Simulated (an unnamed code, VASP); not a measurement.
Ti3B4 in VASP and in the unnamed code

```
CELL_PARAMETERS angstrom
-2.59997 2.59997 2.64404
2.59997 -2.59997 2.64404
2.59997 2.59997 -2.64404
ATOMIC_POSITIONS crystal
Ti 0.75000 0.25000 0.50000
Ti 0.25000 0.75000 0.50000
Ti 0.50000 0.50000 0.00000
B 0.17006 0.17006 0.34011
B 0.82994 0.82994 0.65989
B 0.17006 0.82994 0.00000
B 0.82994 0.17006 0.00000
```

Alike in both runs: task relaxation of cell and atoms; functional PBE; k mesh 10 × 10 × 10; occupations gaussian, width 0.1 eV; no spin polarisation.

|  | VASP | unnamed code |
| --- | --- | --- |
| version | VASP 6.6.1 | unnamed code |
| potentials or method | VASP PAW PBE potentials, release 64 (Ti_sv, B) | scalar-relativistic, plane waves, PAW |
| plane-wave cutoff (eV) | 500 | 420 |
| valence electrons in the cell | 48 | 48 |

VASP gave:

* gap on the k mesh at the Fermi level, each at its own relaxed structure (eV): none
* relaxed volume (Å³/atom): 10.21
* relaxed length of the cell vector where the two differ most in proportion (Å): 4.528

Which values does the unnamed code return?

gap on the k mesh at the Fermi level, each at its own relaxed structure (eV): none; relaxed volume (Å³/atom): 10.21; relaxed length of the cell vector where the two differ most in proportion (Å): 4.529.

A gap of «none» marks a metal or a gap that the smearing closes.

Time and hardware:

|  | VASP | unnamed code |
| --- | --- | --- |
| wall time | not given | 120 s |
| run on | 1 core | 1 thread |
| processor | virtual AMD Turin | Intel Xeon at 2.5 GHz (Skylake/Cascade Lake) |
| launch command | `mpirun -np 1 vasp_std > vasp.out` | `dft run input.yaml --threads 1 --pin off --max-ram 2560MiB --backend cpu --events-out ev --progress --plain --runs-dir out` |

Each time is that of a single run on a shared host, so it is rough. The unnamed code's time covers its whole relaxation, of 4 steps. The unnamed code was a development build. These times show the scale of the cost.
